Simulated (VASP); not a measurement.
Runs of VASP 6.6.1 on AlRu. The structure is that of space group Pm-3m (No. 221), or close to it. The cells are those of the table. 

| level | cell | k mesh | cutoff (eV) | smearing | gap on the mesh (eV) | pressure (GPa) |
| --- | --- | --- | --- | --- | --- | --- |
| r2SCAN | a = 2.929 Å, 2 atoms | 14 × 14 × 14, shifted | 550 | fermi-dirac 0.1 eV | none | 13.8 |
| PBEsol | a = 2.903 Å, 2 atoms | 14 × 14 × 14 | 500 | gaussian 0.1 eV | none | 19.4 |
| PBE | a = 2.917 Å, 2 atoms | 14 × 14 × 14 | 500 | gaussian 0.1 eV | none | 21.7 |
| RPBE | a = 2.917 Å, 2 atoms | 14 × 14 × 14 | 500 | gaussian 0.1 eV | none | (b) |
| PBEsol | a = 2.976 Å, 2 atoms | 20 × 20 × 20 | 520 | gaussian 0.15 eV | none | (a) |

Alike in all rows: potentials or basis VASP PAW PBE potentials, release 64 (Al, Ru_pv); no spin polarisation.

Q: Estimate the missing entries.

A: (a) 0.1; (b) 25.5.

Caveats: the cell stands under pressure (at least some runs); the PAW data sets were made with another functional, which shifts forces and pressure a little (at least some runs).

A k mesh can miss the band edges, and the runs leave out spin-orbit coupling on Ru.

A gap of «none» marks levels without a gap at the run's occupations.

Wall time of the runs with 2 atoms in the input: PBE single point, 19 s; r2SCAN single point, 64 s; PBEsol single point (2 runs), 20 s to 1.9 min each. They ran on one MPI rank of Intel Xeon Platinum 8259CL (Skylake/Cascade Lake) or virtual AMD Turin. Launch command: `mpirun -np 1 vasp_std > vasp.out`. This isn't a like-for-like benchmark. The hosts were shared with other jobs.
